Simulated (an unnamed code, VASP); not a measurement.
Ca: VASP beside the unnamed code

```
CELL_PARAMETERS angstrom
-2.24000 2.24000 2.18400
2.24000 -2.24000 2.18400
2.24000 2.24000 -2.18400
ATOMIC_POSITIONS crystal
Ca 0.00000 0.00000 0.00000
```

Change from the starting cell: strain +0.000 along x and y, -0.025 along z, atoms carried along.

Alike in both runs: task single point; functional r2SCAN; k mesh 16 × 16 × 16; occupations gaussian, width 0.15 eV; no spin polarisation.

|  | VASP | unnamed code |
| --- | --- | --- |
| version | VASP 6.6.1 | unnamed code |
| potentials or method | VASP PAW PBE potentials, release 64 (Ca_sv) | scalar-relativistic, plane waves, PAW |
| plane-wave cutoff (eV) | 550 | 500 |
| valence electrons in the cell | 10 | 10 |

```tsv
	VASP	unnamed code	unnamed code less VASP
gap on the k mesh at the Fermi level (eV)	none	none	-
pressure (GPa)	-0.2	-0.2	-0.06
```

VASP's potentials were made for PBE, not for r2SCAN. A gap of «none» marks a metal or a gap that the smearing closes. The functional is the same, so the differences come from potentials, cutoffs and numerics.

Cost of the runs:

- unnamed code: 21 s of wall time on 1 thread of an Arm Neoverse V1, started by `dft run input.yaml --threads 1 --pin off --max-ram 2560MiB --backend cpu --events-out ev --progress --plain --runs-dir out`.

Each time is that of a single run on a host shared with other jobs, which can slow it. A time includes anything else that the run computed. The unnamed code was a development build.
